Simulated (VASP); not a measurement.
# Ca (Fm-3m) in VASP: notebook

The runs below take Ca through single point, with PBEsol.

Program: VASP 6.6.1. These are calculated values, not measurements. Logs are shortened: lines on timing, memory, paths and dates and some standing lists are left out, and cuts for length are marked.

## Step 1: The cell of the first run

It takes space group Fm-3m (No. 225, cubic). Conventional cell: a = 5.618 Å, b = 5.618 Å, c = 5.618 Å, α = 90.00°, β = 90.00°, γ = 90.00°. Within 5.2 Å of Ca (site symmetry m-3m) lie 12 Ca at 3.97 Å.

## Step 2: Single point, PBEsol (Sr replaced by Ca, lengths x 0.942, strained)

INCAR reads:

```
SYSTEM = Ca
PREC = Accurate
ENCUT = 500
EDIFF = 1E-6
ISMEAR = 0
SIGMA = 0.1
LREAL = .False.
LASPH = .True.
NELM = 120
ALGO = Normal
ISIF = 2
LWAVE = .False.
LCHARG = .False.
GGA = PS
NBANDS = 11
GGA_COMPAT = .False.
```

KPOINTS reads:

```
regular mesh
0
Gamma
  6 6 6
  0 0 0
```

POSCAR reads:

```
Ca
1.0
    0.0000000000      2.8090330210      2.8090330210
    2.8090330210      0.0000000000      2.8090330210
    2.8090330210      2.8090330210      0.0000000000
Ca
1
Direct
    0.0000000000      0.0000000000      0.0000000000
```

Potentials or basis: VASP PAW PBE potentials, release 64 (Ca_sv).

On the command line:

```console
cat potpaw_PBE.64/Ca_sv/POTCAR > POTCAR
mpirun -np 1 vasp_std > vasp.out
```

OUTCAR:

```text
SYSTEM = Ca
   PREC = Accurate
   ENCUT = 500
   EDIFF = 1E-6
   ISMEAR = 0
   LREAL = .False.
   LASPH = .True.
   NELM = 120
   ISIF = 2
   GGA = PS

 ion  position               nearest neighbor table
   1  0.000  0.000  0.000-

  LATTYP: Found a face centered cubic cell.
 ALAT       =     5.6180660420

  Lattice vectors:

 A1 = (   0.0000000000,   2.8090330210,   2.8090330210)
 A2 = (   2.8090330210,   0.0000000000,   2.8090330210)
 A3 = (   2.8090330210,   2.8090330210,   0.0000000000)

Analysis of symmetry for initial positions (statically):
=====================================================================
 Subroutine PRICEL returns:
 Original cell was already a primitive cell.

 Routine SETGRP: Setting up the symmetry group for a
 face centered cubic supercell.

 Subroutine GETGRP returns: Found 48 space group operations
 (whereof 48 operations were pure point group operations)
 out of a pool of 48 trial point group operations.

The static configuration has the point symmetry O_h .

Analysis of symmetry for dynamics (positions and initial velocities):
=====================================================================
 Subroutine PRICEL returns:
 Original cell was already a primitive cell.

 Routine SETGRP: Setting up the symmetry group for a
 face centered cubic supercell.

 Subroutine GETGRP returns: Found 48 space group operations
 (whereof 48 operations were pure point group operations)
 out of a pool of 48 trial point group operations.

The dynamic configuration has the point symmetry O_h .

 Subroutine INISYM returns: Found 48 space group operations
 (whereof 48 operations are pure point group operations),
 and found     1 'primitive' translations

----------------------------------------------------------------------------------------

                                     Primitive cell

  volume of cell :      44.3303

  direct lattice vectors                    reciprocal lattice vectors
     0.000000000  2.809033021  2.809033021    -0.177997196  0.177997196  0.177997196
     2.809033021  0.000000000  2.809033021     0.177997196 -0.177997196  0.177997196
     2.809033021  2.809033021  0.000000000     0.177997196  0.177997196 -0.177997196

  length of vectors
     3.972572595  3.972572595  3.972572595     0.308300186  0.308300186  0.308300186

  position of ions in fractional coordinates (direct lattice)
     0.000000000  0.000000000  0.000000000

  ion indices of the primitive-cell ions
   primitive index   ion index
                 1           1

----------------------------------------------------------------------------------------

 KPOINTS: regular mesh

Automatic generation of k-mesh.
 Grid dimensions read from file:
 generate k-points for:    6    6    6

 Generating k-lattice:

  Cartesian coordinates                     Fractional coordinates (reciprocal lattice)
    -0.029666199  0.029666199  0.029666199     0.166666667  0.000000000  0.000000000
     0.029666199 -0.029666199  0.029666199     0.000000000  0.166666667  0.000000000
     0.029666199  0.029666199 -0.029666199     0.000000000  0.000000000  0.166666667

  Length of vectors
     0.051383364  0.051383364  0.051383364

  Shift w.r.t. Gamma in fractional coordinates (k-lattice)
     0.000000000  0.000000000  0.000000000

 Subroutine IBZKPT returns following result:
 ===========================================

 Found     16 irreducible k-points:

 Following reciprocal coordinates:
            Coordinates               Weight
  0.000000  0.000000  0.000000      1.000000
  0.166667  0.000000  0.000000      8.000000
  0.333333  0.000000  0.000000      8.000000
  0.500000  0.000000  0.000000      4.000000
  0.166667  0.166667  0.000000      6.000000
  0.333333  0.166667  0.000000     24.000000
[... 8 lines left out ...]
 -0.333333  0.333333  0.166667     24.000000
 -0.333333  0.500000  0.166667     12.000000
   k-points           NKPTS =     16   k-points in BZ     NKDIM =     16   number of bands    NBANDS=     11
   number of dos      NEDOS =    301   number of ions     NIONS =      1
   total plane-waves  NPLWV =  27000
   dimension x,y,z NGX =    30 NGY =   30 NGZ =   30
   dimension x,y,z NGXF=    60 NGYF=   60 NGZF=   60
   ions per type =               1
   NGX,Y,Z   is equivalent  to a cutoff of  12.55, 12.55, 12.55 a.u.
   NGXF,Y,Z  is equivalent  to a cutoff of  25.11, 25.11, 25.11 a.u.
 SYSTEM =  Ca
   PREC   = accura    normal or accurate (medium, high low for compatibility)
   ISTART =      0    job   : 0-new  1-cont  2-samecut
   ICHARG =      2    charge: 1-file 2-atom 10-const
   ISPIN  =      1    spin polarized calculation?
   LNONCOLLINEAR =      F non collinear calculations
   LSORBIT =      F    spin-orbit coupling
   LASPH  =      T    aspherical Exc in radial PAW
   ENCUT  =  500.0 eV  36.75 Ry    6.06 a.u.   7.24  7.24  7.24*2*pi/ulx,y,z
   NELM   =    120;   NELMIN=  2; NELMDL= -5     # of ELM steps
   EDIFF  = 0.1E-05   stopping-criterion for ELM
   LREAL  =      F    real-space projection
   EDIFFG = 0.1E-04   stopping-criterion for IOM
   NSW    =      0    number of steps for IOM
   IBRION =     -1    ionic relax: 0-MD 1-quasi-New 2-CG
   NFREE  =      0    steps in history (QN), initial steepest desc. (CG)
   ISIF   =      2    stress and relaxation
   ISYM   =      2    0-nonsym 1-usesym 2-fastsym
   POTIM  = 0.5000    time-step for ionic-motion
   TEBEG  =    0.0;   TEEND  =   0.0 temperature during run
   PSTRESS=    0.0 pullay stress
   NELECT =      10.0000    total number of electrons
   NUPDOWN=      -1.0000    fix difference up-down
   EMIN   =  10.00;   EMAX   =-10.00  energy-range for DOS
   EFERMI =   0.00;   METHOD = LEGACY
   ISMEAR =     0;   SIGMA  =   0.10  broadening in eV -4-tet -1-fermi 0-gaus
   EFERMI_NEDOS =   21; number of points for ismear=-14 and -15
   IALGO  =     38    algorithm
   IMIX   =      4    mixing-type and parameters
     AMIX     =   0.40;   BMIX     =  1.00
     AMIX_MAG =   1.60;   BMIX_MAG =  1.00
  volume/ion in A,a.u.               =      44.33       299.16
  Fermi-wavevector in a.u.,A,eV,Ry     =   0.996570  1.883245 13.512661  0.993153
  Thomas-Fermi vector in A             =   2.128668
   LORBIT       =      0    0 simple, 1 ext, 2 COOP (PROOUT), +10 PAW based schemes
   GGA     = PS    functional components
   LHFCALC =     F    Hartree Fock is set to
   AEXX    =    0.0000 exact exchange contribution
   IVDW    =     0    specifies the selected vdW correction
   LEPSILON=     F    determine dielectric tensor
   LRPA    =     F    only Hartree local field effects (RPA)
 non-spin polarized calculation
 Gauss-broadening in eV      SIGMA  =   0.10
  energy-cutoff  :      500.00
  volume of cell :       44.33
 maximum number of plane-waves:      1158
 NGX is ok and might be reduce to    30

 number of electron      10.0000000 magnetization

 number of electron       9.9999998 magnetization

 Free energy of the ion-electron system (eV)
  ---------------------------------------------------
  ext. energy  EPLUGINS =         0.00000000
  ---------------------------------------------------
  free energy    TOTEN  =        -2.09603198 eV

  energy without entropy =       -2.07974701  energy(sigma->0) =       -2.08788950

 E-fermi :   1.7458     XC(G=0):  -7.6539

 val. band max:        1.7233361464   @ k =  -0.3333   0.5000   0.1667
 cond. band min:       1.7856677033   @ k =  -0.3333   0.3333   0.1667
 fundamental gap:      0.0623315569
 Fermi energy:         1.7458002888

 k-point     1 :       0.0000    0.0000    0.0000
  band No.  band energies     occupation
      1     -40.2422      2.00000
      2     -21.2405      2.00000
      3     -21.2405      2.00000
      4     -21.2405      2.00000
      5      -2.2405      2.00000
      6       3.9698      0.00000
      7       3.9698      0.00000
      8       3.9698      0.00000
      9       4.9874      0.00000
     10       4.9874      0.00000
     11      10.6203      0.00000

 k-point     2 :       0.1667    0.0000    0.0000
  band No.  band energies     occupation
      1     -40.2394      2.00000
      2     -21.2701      2.00000
      3     -21.2446      2.00000
      4     -21.2446      2.00000
      5      -1.7910      2.00000
      6       3.5284      0.00000
      7       4.0965      0.00000
      8       4.0965      0.00000
      9       4.9039      0.00000
     10       4.9039      0.00000
     11      10.0771      0.00000

 k-point     3 :       0.3333    0.0000    0.0000
  band No.  band energies     occupation
      1     -40.2339      2.00000
      2     -21.3287      2.00000
      3     -21.2528      2.00000
      4     -21.2528      2.00000
      5      -0.5679      2.00000
      6       2.5666      0.00000
      7       4.0010      0.00000
      8       4.0010      0.00000
      9       5.2580      0.00000
     10       5.2580      0.00000
     11       7.6650      0.00000

 k-point     4 :       0.5000    0.0000    0.0000
  band No.  band energies     occupation
      1     -40.2312      2.00000
      2     -21.3577      2.00000
      3     -21.2569      2.00000
      4     -21.2569      2.00000
      5       0.7228      2.00000
      6       1.5153      1.99889
      7       3.8648      0.00000
      8       3.8648      0.00000
      9       5.6385      0.00000
     10       5.6385      0.00000
     11       6.6315      0.00000
[... 127 lines left out ...]
 k-point    14 :       0.5000    0.3333    0.1667
  band No.  band energies     occupation
      1     -40.2303      2.00000
      2     -21.3278      2.00000
      3     -21.2882      2.00000
      4     -21.2670      2.00000
      5       0.4130      2.00000
      6       2.5559      0.00000
      7       3.0318      0.00000
      8       4.5532      0.00000
      9       5.0698      0.00000
     10       5.8715      0.00000
     11       7.5947      0.00000

 k-point    15 :      -0.3333    0.3333    0.1667
  band No.  band energies     occupation
      1     -40.2284      2.00000
      2     -21.3315      2.00000
      3     -21.3024      2.00000
      4     -21.2736      2.00000
      5       1.7164      1.32233
      6       1.7857      0.57288
      7       2.8225      0.00000
      8       4.3669      0.00000
      9       5.4571      0.00000
     10       6.2781      0.00000
     11       6.3200      0.00000

 k-point    16 :      -0.3333    0.5000    0.1667
  band No.  band energies     occupation
      1     -40.2275      2.00000
      2     -21.3343      2.00000
      3     -21.3006      2.00000
      4     -21.2844      2.00000
      5       1.7233      1.24928
      6       2.3202      0.00000
      7       2.4560      0.00000
      8       4.5432      0.00000
      9       5.8119      0.00000
     10       6.2618      0.00000
     11       6.6806      0.00000

------------------------ aborting loop because EDIFF is reached ----------------------------------------

  FORCE on cell =-STRESS in cart. coord.  units (eV):
  Direction    XX          YY          ZZ          XY          YZ          ZX
  --------------------------------------------------------------------------------------
  -------------------------------------------------------------------------------------
  Total       -0.4001435     -0.4001435     -0.4001435      0.0000000      0.0000000     -0.0000000
  in kB      -14.4619170    -14.4619170    -14.4619170      0.0000000      0.0000000     -0.0000000
  external PRESSURE =     -14.4619170 kB  Pullay stress =       0.0000000 kB

 VOLUME and BASIS-vectors are now :
 -----------------------------------------------------------------------------
  energy-cutoff  :      500.00
  volume of cell :       44.33
      direct lattice vectors                 reciprocal lattice vectors
     0.000000000  2.809033021  2.809033021    -0.177997196  0.177997196  0.177997196
     2.809033021  0.000000000  2.809033021     0.177997196 -0.177997196  0.177997196
     2.809033021  2.809033021  0.000000000     0.177997196  0.177997196 -0.177997196

 POSITION                                       TOTAL-FORCE (eV/Angst)
 -----------------------------------------------------------------------------------
      0.00000      0.00000      0.00000         0.000000      0.000000      0.000000
 -----------------------------------------------------------------------------------
    total drift:                               -0.000000     -0.000000      0.000000

  FREE ENERGIE OF THE ION-ELECTRON SYSTEM (eV)
  ---------------------------------------------------
  free  energy   TOTEN  =        -2.0960319822 eV

  energy  without entropy=       -2.0797470123  energy(sigma->0) =       -2.08788950
```

Run time: 11 s. Hardware: 1 thread of Intel Xeon Platinum 8259CL at 2.50GHz (Skylake/Cascade Lake), shared host; peak memory 0.16 GiB.

Results:

- Free energy: -2.0960 eV
- Pressure: -1.4 GPa
- Band gap on the k mesh: zero (bands 5 and 6 overlap by 0.21 eV)

Caveat: the cell differs from its parent crystal (Sr replaced by Ca, lengths x 0.942, strained); the PAW data sets were made with another functional, which shifts forces and pressure a little.

## Step 3: Single point, PBEsol (Sr replaced by Ca, lengths x 0.942, strained)

INCAR reads:

```
SYSTEM = Ca
  PREC = Accurate
  ENCUT = 500
  EDIFF = 1E-6
  ISMEAR = 0
  SIGMA = 0.1
  LREAL = .FALSE.
  LASPH = .TRUE.
  NELM = 120
  ALGO = Normal
  ISIF = 2
  LWAVE = .FALSE.
  LCHARG = .FALSE.
  GGA = PS
  NBANDS = 11
  GGA_COMPAT = .FALSE.
```

KPOINTS reads:

```
Automatic mesh
0
G
  14 14 14
  0 0 0
```

POSCAR is that of step 2.

Potentials or basis: VASP PAW PBE potentials, release 64 (Ca_sv).

On the command line:

```console
cat potpaw_PBE.64/Ca_sv/POTCAR > POTCAR
mpirun -np 1 vasp_std > vasp.out
```

Run time: 36 s. Hardware: 1 thread of Intel Xeon Platinum 8259CL at 2.50GHz (Skylake/Cascade Lake), shared host; peak memory 0.19 GiB.

Results (log left out):

| Item | Value |
| --- | --- |
| Free energy | -2.1210 eV |
| Pressure | -1.4 GPa |
| Band gap on the k mesh | zero (bands 5 and 6 overlap by 0.37 eV) |

Levels at points of the mesh, in eV from the Fermi level:
| k point | band 1 | band 2 | band 3 | band 4 | band 5 | band 6 | band 7 | band 8 | band 9 | band 10 |
| --- | --- | --- | --- | --- | --- | --- | --- | --- | --- | --- |
| (0.00, 0.00, 0.00) | -41.96 | -22.95 | -22.95 | -22.95 | -3.94 | 2.26 | 2.26 | 2.26 | 3.28 | 3.28 |
| (0.50, 0.00, 0.00) | -41.94 | -23.07 | -22.97 | -22.97 | -0.98 | -0.18 | 2.16 | 2.16 | 3.93 | 3.93 |
| (0.50, 0.50, 0.00) | -41.94 | -23.06 | -22.99 | -22.99 | -0.41 | 0.60 | 0.88 | 3.93 | 4.10 | 4.10 |

Caveat: the cell differs from its parent crystal (Sr replaced by Ca, lengths x 0.942, strained); the PAW data sets were made with another functional, which shifts forces and pressure a little.

The gap in the log of VASP goes by the Fermi energy; the results here count the filled bands.